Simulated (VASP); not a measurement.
TeWSe: single point with PBEsol

TeWSe, a slab with vacuum:

```xyz
3
Lattice="3.3299 0.0000 0.0000 -1.6649 2.8837 0.0000 0.0000 0.0000 26.6800" Properties=species:S:1:pos:R:3 pbc="T T T"
Se    1.6649    0.9612    7.7807
W     0.0000    1.9225    9.4191
Te    1.6649    0.9612   11.3093
```

```
Program             : VASP 6.6.1
Task                : single point
Functional          : PBEsol
Potentials or basis : VASP PAW PBE potentials, release 64 (Se, W_sv, Te)
Cutoff              : 400 eV
k mesh              : 12 × 12 × 1
Occupations         : gaussian, width 0.04 eV
Spin                : no spin polarisation
```

```json
{"Largest force": "0.057 eV/Å", "Band gap on the k mesh": "1.47 eV (least direct gap 1.70 eV)"}
```

Forces in eV/Å, atoms in the order of the input:
```
Se   0.000  0.000 -0.057
W    0.000  0.000  0.005
Te   0.000  0.000  0.052
```

Levels at points of the mesh, in eV from the valence-band top:
| k point | band 10 | band 11 | band 12 | band 13 | band 14 | band 15 | band 16 | band 17 |
| --- | --- | --- | --- | --- | --- | --- | --- | --- |
| (0.00, 0.00, 0.00) | -2.05 | -0.64 | -0.64 | -0.42 | 3.14 | 3.14 | 3.97 | 4.07 |
| (0.50, 0.00, 0.00) | -2.67 | -2.09 | -0.95 | -0.32 | 2.36 | 2.47 | 3.52 | 4.27 |

It took 110 s on 1 thread of Intel Xeon 8481C, on a shared host, peak memory 0.34 GiB.

Caveat: the PAW data sets were made with another functional, which shifts forces and pressure a little; spin-orbit coupling is left out, which moves the levels of the heavy elements.
